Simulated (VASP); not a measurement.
# SiC54 (a cell with a defect) in VASP: single point with PBE

Aim: the single point of SiC54 (a cell with a defect) with PBE.

Everything below comes from runs of VASP 6.6.1. Logs are shortened: lines on timing, memory, paths and dates and some standing lists are left out, and cuts for length are marked.

## Step 1: The cell of the first run

The cell holds a defect, 55 atoms: a = 7.566 Å, b = 7.566 Å, c = 7.566 Å, α = 60.00°, β = 60.00°, γ = 60.00°.

## Step 2: Single point, PBE, collinear spin, zero start

The input, INCAR:

```
PREC     = Accurate       # precision mode
ENCUT    = 520            # plane-wave cutoff, eV
EDIFF    = 1E-7           # SCF threshold, eV
ISMEAR   = 0              # smearing method
SIGMA    = 0.05           # smearing width, eV
LREAL    = Auto         
LASPH    = T              # aspherical terms in the spheres
NELM     = 150            # most SCF steps
ALGO     = Normal         # electronic algorithm
ISIF     = 2              # what is computed and relaxed
LWAVE    = F              # write WAVECAR
LCHARG   = F              # write CHGCAR
ISPIN    = 2              # spin polarisation
MAGMOM   = 0 0 0 0 0 0 0 0 0 0 0 0 0 0 0 0 0 0 0 0 0 0 0 0 0 0 0 0 0 0 0 0 0 0 0 0 0 0 0 0 0 0 0 0 0 0 0 0 0 0 0 0 0 0 0 # initial moments
LORBIT   = 11             # projections on sites
GGA      = PE             # functional
NBANDS   = 147            # bands
```

The input, KPOINTS:

```
Automatic mesh
0
Gamma
  2 2 2
```

The input, POSCAR:

```
SiC54
1.0
    0.0000000000      5.3501100000      5.3501100000
    5.3501100000      0.0000000000      5.3501100000
    5.3501100000      5.3501100000      0.0000000000
C Si
54 1
Direct
   -0.0019820701      0.0002732515      0.0013711157
   -0.0000731532     -0.0015305536      0.3353830536
   -0.0063564128      0.0038213601      0.6692983470
    0.0000476978      0.3342491149     -0.0046991535
    0.0356100453      0.3144984319      0.3352574945
   -0.0063364837      0.3331800370      0.6692760877
   -0.0000009396      0.6703584556     -0.0046366922
   -0.0000336292      0.6661407193      0.3353964520
   -0.0125166176      0.6705111389      0.6714588146
    0.3302266324     -0.0006761976      0.0036772118
    0.3357042818     -0.0077033207      0.3403648131
    0.3298184681      0.0002290970      0.6696493946
    0.3296589511      0.3289384999      0.0124004016
    0.3356990798      0.3315289175      0.3403823321
    0.3098486581      0.3349573498      0.6829061904
    0.3302382307      0.6666844246      0.0036914579
    0.3009416705      0.6771011853      0.3448359302
    0.3098092390      0.6722130637      0.6829780599
    0.6645963894      0.0002639617      0.0004238827
    0.6691920777     -0.0006230885      0.3320016881
    0.6609461025      0.0074149742      0.6644302316
    0.6646286068      0.3346137128      0.0004672461
    0.7369809654      0.3206641657      0.2979355822
    0.6435259154      0.3326549361      0.6911015058
    0.6612065802      0.6696542507     -0.0006722060
    0.7370701291      0.6444413520      0.2978089601
    0.6609698577      0.6671454332      0.6644112253
    0.0816262316      0.0833721636      0.0841271510
    0.0902023433      0.0771930011      0.4201552461
    0.0787671104      0.0843727101      0.7524276355
    0.0906316518      0.4151409707      0.0789688280
    0.0902394055      0.4123456479      0.4201457383
    0.0706575530      0.4182506010      0.7564936466
    0.0816503261      0.7507988777      0.0841433467
    0.0676490549      0.7557619735      0.4208132908
    0.0706127953      0.7545562968      0.7565282054
    0.4155990596      0.0780770281      0.0898844397
    0.4199257517      0.0797449796      0.4205050025
    0.4100544349      0.0856068266      0.7530255692
    0.4156272308      0.4163557589      0.0899093011
    0.3692040220      0.4323262999      0.4406771869
    0.3960297708      0.4136438337      0.7766438467
    0.4096779853      0.7503971903      0.0894352790
    0.3692838404      0.7576322960      0.4406374471
    0.4100670855      0.7512273576      0.7530482356
    0.7482354328      0.0841001815      0.0834770439
    0.7577271971      0.0854025678      0.4119494974
    0.7412413819      0.0883563212      0.7520453279
    0.7532292330      0.4193172908      0.0717283952
    0.8348364279      0.4215739528      0.3221169401
    0.7412794039      0.4182885594      0.7520553066
    0.7531195607      0.7557056668      0.0716789467
    0.7577485593      0.7448912025      0.4119397318
    0.7396593325      0.7553531618      0.7495523486
    0.5555134299      0.4933046416      0.4577190410
```

Potentials or basis: VASP PAW PBE potentials, release 64 (C, Si).

Started as:

```sh
$ cat potpaw_PBE.64/C/POTCAR potpaw_PBE.64/Si/POTCAR > POTCAR
$ mpirun -np 1 vasp_std > vasp.out
```

OUTCAR:

```text
PREC = Accurate
   ENCUT = 520
   EDIFF = 1E-7
   ISMEAR = 0
   LREAL = Auto
   LASPH = T
   NELM = 150
   ISIF = 2
   ISPIN = 2
   LORBIT = 11
   GGA = PE

 ion  position               nearest neighbor table
   1  0.998  0.000  0.001-  30 1.54  28 1.54  34 1.54  46 1.54
   2  1.000  0.998  0.335-  47 1.50  35 1.50  28 1.55  29 1.57
   3  0.994  0.004  0.669-  30 1.54  36 1.54  29 1.54  48 1.56
   4  0.000  0.334  0.995-  33 1.48  49 1.53  28 1.55  31 1.58
   5  0.036  0.314  0.335-  50 1.35  29 1.48  32 1.48  31 1.60
   6  0.994  0.333  0.669-  30 1.54  33 1.54  32 1.54  51 1.56
   7  1.000  0.670  0.995-  36 1.48  52 1.53  34 1.55  31 1.58
   8  1.000  0.666  0.335-  53 1.50  35 1.50  34 1.55  32 1.57
   9  0.987  0.671  0.671-  54 1.53  35 1.55  36 1.56  33 1.56
  10  0.330  0.999  0.004-  28 1.54  43 1.54  37 1.55  39 1.55
  11  0.336  0.992  0.340-  44 1.48  29 1.52  37 1.55  38 1.56
  12  0.330  0.000  0.670-  39 1.54  45 1.54  38 1.54  30 1.55
  13  0.330  0.329  0.012-  42 1.46  31 1.48  37 1.55  40 1.55
  14  0.336  0.332  0.340-  41 1.48  32 1.52  40 1.55  38 1.56
  15  0.310  0.335  0.683-  33 1.48  41 1.50  39 1.54  42 1.60  55 2.19
  16  0.330  0.667  0.004-  34 1.54  43 1.54  40 1.55  45 1.55
  17  0.301  0.677  0.345-  35 1.44  44 1.52  41 1.52  43 1.59  55 2.04
[... 22 lines left out ...]
  40  0.416  0.416  0.090-  22 1.54  16 1.55  14 1.55  13 1.55
  41  0.369  0.432  0.441-  14 1.48  15 1.50  17 1.52  55 1.76
  42  0.396  0.414  0.777-  13 1.46  24 1.53  18 1.60  15 1.60  55 2.00
  43  0.410  0.750  0.089-  16 1.54  10 1.54  25 1.55  17 1.59
  44  0.369  0.758  0.441-  11 1.48  18 1.50  17 1.52  55 1.76
  45  0.410  0.751  0.753-  12 1.54  18 1.54  16 1.55  27 1.55
  46  0.748  0.084  0.083-  20 1.54   1 1.54  22 1.55  19 1.55
  47  0.758  0.085  0.412-   2 1.50  23 1.50  21 1.56  20 1.57
  48  0.741  0.088  0.752-  24 1.52  19 1.54  21 1.54   3 1.56
  49  0.753  0.419  0.072-  23 1.45  22 1.51   4 1.53  25 1.55
  50  0.835  0.422  0.322-   5 1.35  26 1.42  23 1.42  55 1.75  31 1.89
  51  0.741  0.418  0.752-  24 1.52  22 1.54  27 1.54   6 1.56
  52  0.753  0.756  0.072-  26 1.45  19 1.51   7 1.53  25 1.55
  53  0.758  0.745  0.412-   8 1.50  26 1.50  27 1.56  20 1.57
  54  0.740  0.755  0.750-   9 1.53  25 1.54  27 1.56  21 1.56
  55  0.556  0.493  0.458-  50 1.75  44 1.76  41 1.76  23 1.78  26 1.78  24 1.81  42 2.00  17 2.04
                            15 2.19  18 2.19

  LATTYP: Found a face centered cubic cell.
 ALAT       =    10.7002200000

  Lattice vectors:

 A1 = (   0.0000000000,   5.3501100000,   5.3501100000)
 A2 = (   5.3501100000,   0.0000000000,   5.3501100000)
 A3 = (   5.3501100000,   5.3501100000,   0.0000000000)

Analysis of symmetry for initial positions (statically):
=====================================================================
 Subroutine PRICEL returns:
 Original cell was already a primitive cell.

 Routine SETGRP: Setting up the symmetry group for a
 face centered cubic supercell.

 Subroutine GETGRP returns: Found  1 space group operations
 (whereof  1 operations were pure point group operations)
 out of a pool of 48 trial point group operations.

The static configuration has the point symmetry C_1 .

Analysis of symmetry for dynamics (positions and initial velocities):
=====================================================================
 Subroutine PRICEL returns:
 Original cell was already a primitive cell.

 Routine SETGRP: Setting up the symmetry group for a
 face centered cubic supercell.

 Subroutine GETGRP returns: Found  1 space group operations
 (whereof  1 operations were pure point group operations)
 out of a pool of 48 trial point group operations.

The dynamic configuration has the point symmetry C_1 .

Analysis of structural, dynamic, and magnetic symmetry:
[... 193 lines left out ...]
   ICHARG =      2    charge: 1-file 2-atom 10-const
   ISPIN  =      2    spin polarized calculation?
   LNONCOLLINEAR =      F non collinear calculations
   LSORBIT =      F    spin-orbit coupling
   LASPH  =      T    aspherical Exc in radial PAW
   ENCUT  =  520.0 eV  38.22 Ry    6.18 a.u.  14.07 14.07 14.07*2*pi/ulx,y,z
   NELM   =    150;   NELMIN=  2; NELMDL= -5     # of ELM steps
   EDIFF  = 0.1E-06   stopping-criterion for ELM
   LREAL  =      T    real-space projection
   EDIFFG = 0.1E-05   stopping-criterion for IOM
   NSW    =      0    number of steps for IOM
   IBRION =     -1    ionic relax: 0-MD 1-quasi-New 2-CG
   NFREE  =      0    steps in history (QN), initial steepest desc. (CG)
   ISIF   =      2    stress and relaxation
   ISYM   =      2    0-nonsym 1-usesym 2-fastsym
   POTIM  = 0.5000    time-step for ionic-motion
   TEBEG  =    0.0;   TEEND  =   0.0 temperature during run
   PSTRESS=    0.0 pullay stress
   NELECT =     220.0000    total number of electrons
   NUPDOWN=      -1.0000    fix difference up-down
   EMIN   =  10.00;   EMAX   =-10.00  energy-range for DOS
   EFERMI =   0.00;   METHOD = LEGACY
   ISMEAR =     0;   SIGMA  =   0.05  broadening in eV -4-tet -1-fermi 0-gaus
   EFERMI_NEDOS =   21; number of points for ismear=-14 and -15
   IALGO  =     38    algorithm
   IMIX   =      4    mixing-type and parameters
     AMIX     =   0.40;   BMIX     =  1.00
     AMIX_MAG =   1.60;   BMIX_MAG =  1.00
  volume/ion in A,a.u.               =       5.57        37.58
  Fermi-wavevector in a.u.,A,eV,Ry     =   1.466143  2.770609 29.246750  2.149575
  Thomas-Fermi vector in A             =   2.581916
   LORBIT       =     11    0 simple, 1 ext, 2 COOP (PROOUT), +10 PAW based schemes
   GGA     = PE    functional components
   LHFCALC =     F    Hartree Fock is set to
   AEXX    =    0.0000 exact exchange contribution
   IVDW    =     0    specifies the selected vdW correction
   LEPSILON=     F    determine dielectric tensor
   LRPA    =     F    only Hartree local field effects (RPA)
 spin polarized calculation
 Gauss-broadening in eV      SIGMA  =   0.05
  energy-cutoff  :      520.00
  volume of cell :      306.28
 maximum number of plane-waves:      8291
   NGX = 29   NGY = 29   NGZ = 29

 number of electron     219.9999997 magnetization       0.0000008

 number of electron     219.9999997 magnetization      -0.0000004

 Free energy of the ion-electron system (eV)
  ---------------------------------------------------
  ext. energy  EPLUGINS =         0.00000000
  ---------------------------------------------------
  free energy    TOTEN  =      -476.18797537 eV

  energy without entropy =     -476.18781428  energy(sigma->0) =     -476.18789483

 E-fermi :  12.5541     XC(G=0): -13.3774

 val. band max:       12.4569137777   @ k =   0.5000   0.0000   0.0000
 cond. band min:      12.6513094907   @ k =   0.0000   0.0000   0.0000
 fundamental gap:      0.1943957131
 Fermi energy:        12.5541116215

 spin component 1

 k-point     1 :       0.0000    0.0000    0.0000
  band No.  band energies     occupation
      1     -11.6662      1.00000
      2      -9.4529      1.00000
      3      -8.9325      1.00000
      4      -8.8041      1.00000
      5      -8.6160      1.00000
      6      -8.5727      1.00000
[... 989 lines left out ...]
    121      17.0507      0.00000
    122      17.1898      0.00000
 Fermi energy:        12.5541116215

 spin component 2

 k-point     1 :       0.0000    0.0000    0.0000
  band No.  band energies     occupation
      1     -11.6662      1.00000
      2      -9.4529      1.00000
      3      -8.9325      1.00000
      4      -8.8041      1.00000
      5      -8.6160      1.00000
      6      -8.5727      1.00000
[... 989 lines left out ...]
    121      17.0507      0.00000
    122      17.1898      0.00000
 [bands above 122 left out]

------------------------ aborting loop because EDIFF is reached ----------------------------------------

  FORCE on cell =-STRESS in cart. coord.  units (eV):
  Direction    XX          YY          ZZ          XY          YZ          ZX
  --------------------------------------------------------------------------------------
  -------------------------------------------------------------------------------------
  Total       58.7794426     48.1869546     58.7992860    -15.1485901     15.1616147    -44.7041009
  in kB      307.4807388    252.0704475    307.5845414    -79.2436859     79.3118188   -233.8513155
  external PRESSURE =     289.0452426 kB  Pullay stress =       0.0000000 kB

 VOLUME and BASIS-vectors are now :
 -----------------------------------------------------------------------------
  energy-cutoff  :      520.00
  volume of cell :      306.28
      direct lattice vectors                 reciprocal lattice vectors
     0.000000000  5.350110000  5.350110000    -0.093456022  0.093456022  0.093456022
     5.350110000  0.000000000  5.350110000     0.093456022 -0.093456022  0.093456022
     5.350110000  5.350110000  0.000000000     0.093456022  0.093456022 -0.093456022

 POSITION                                       TOTAL-FORCE (eV/Angst)
 -----------------------------------------------------------------------------------
      0.00880      5.34684      5.34097        -0.004474     -0.003851      0.005618
      7.13626      7.14405     10.69164         0.005822      0.013581      0.012725
      3.60126      8.89692      5.33655        -0.009944     -0.000453     -0.007727
      7.11324      5.32522      1.78852         0.003071      0.011056      0.009353
      3.47627      1.98418      1.87312        -0.004020      0.017465      0.024000
      5.36325      8.89691      7.09876         0.008004      0.004211      0.008074
[... 47 lines left out ...]
      8.05141      7.96745      7.99848        -0.007348     -0.012328      0.009213
      5.08808      5.42091      5.61129         0.022361     -0.018303     -0.014975
 -----------------------------------------------------------------------------------
    total drift:                               -0.003289     -0.009590     -0.000550

  FREE ENERGIE OF THE ION-ELECTRON SYSTEM (eV)
  ---------------------------------------------------
  free  energy   TOTEN  =      -476.1879753743 eV

  energy  without entropy=     -476.1878142810  energy(sigma->0) =     -476.18789483

 total charge

# of ion       s       p       d       tot
------------------------------------------
    1        0.830   1.755   0.000   2.585
    2        0.837   1.776   0.000   2.613
    3        0.829   1.747   0.000   2.576
    4        0.842   1.771   0.000   2.613
    5        0.872   1.890   0.000   2.762
    6        0.829   1.747   0.000   2.576
[... 47 lines left out ...]
   54        0.828   1.742   0.000   2.570
   55        0.734   1.213   0.000   1.947
--------------------------------------------------
tot         45.899  97.444   0.000 143.342

 magnetization (x)

# of ion       s       p       d       tot
------------------------------------------
    1       -0.000  -0.000   0.000  -0.000
    2        0.000   0.000   0.000   0.000
    3       -0.000  -0.000   0.000  -0.000
    4        0.000  -0.000   0.000  -0.000
    5       -0.000  -0.000   0.000  -0.000
    6       -0.000  -0.000   0.000  -0.000
[... 47 lines left out ...]
   54        0.000   0.000   0.000   0.000
   55        0.000   0.000   0.000   0.000
--------------------------------------------------
tot         -0.000  -0.000   0.000  -0.000
```

Wall time 50 min (1 thread of Oxide Virtual Turin-like, shared host); peak memory 0.8 GiB.

Results:

```yaml
Free_energy: -476.1880 eV
Pressure: 28.9 GPa
Largest_force: 0.100 eV/Å
Band_gap_on_the_k_mesh: 0.19 eV
Net_moment: 0.00 μB per cell
Valence_electrons_inside_the_program's_atomic_spheres: C 2.58, 2.61, 2.76, 2.57, 2.60, 2.65, 2.62, 2.55, 2.56, 2.79, 2.66, 2.59, 2.69, 2.74, 2.87 (each value once); Si 1.95
```

Forces on the atoms (eV/Å):
```
C   -0.004 -0.004  0.006
C    0.006  0.014  0.013
C   -0.010  0.000 -0.008
C    0.003  0.011  0.009
C   -0.004  0.017  0.024
C    0.008  0.004  0.008
C   -0.026  0.001 -0.001
C   -0.011  0.009 -0.006
C   -0.001  0.003  0.001
C    0.009 -0.004  0.015
C   -0.006  0.003  0.017
C    0.002 -0.001 -0.003
C    0.004  0.029 -0.005
C   -0.018  0.000  0.009
C    0.007  0.014  0.001
C   -0.015 -0.004 -0.011
C   -0.043  0.019  0.025
C   -0.018  0.009  0.004
C    0.014  0.006 -0.008
C    0.009  0.012 -0.008
C   -0.005 -0.002  0.009
C    0.003  0.002 -0.011
C   -0.016 -0.022 -0.076
C   -0.003  0.007  0.011
C    0.020  0.006 -0.011
C    0.097 -0.014 -0.016
C   -0.008 -0.001  0.000
C    0.001  0.004  0.014
C   -0.008  0.005 -0.026
C   -0.007 -0.005  0.005
C    0.020 -0.034 -0.010
C    0.024 -0.002  0.003
C   -0.006 -0.022  0.009
C   -0.012  0.000 -0.005
C    0.014 -0.004 -0.020
C   -0.011 -0.017  0.010
C    0.003  0.006 -0.010
C   -0.003 -0.008 -0.001
C   -0.002 -0.001  0.009
C    0.007  0.000 -0.005
C   -0.013  0.025  0.038
C    0.023 -0.010 -0.024
C    0.002  0.023  0.000
C   -0.013  0.034  0.023
C   -0.010 -0.006  0.003
C    0.004 -0.009 -0.001
C    0.015 -0.020 -0.018
C   -0.009 -0.004  0.013
C    0.008 -0.017  0.012
C   -0.015  0.012  0.001
C   -0.015 -0.010  0.004
C   -0.015 -0.001  0.009
C    0.012 -0.023 -0.015
C   -0.007 -0.012  0.009
Si   0.022 -0.018 -0.015
```

Caveat: the k points lie up to 0.51 Å⁻¹ apart.
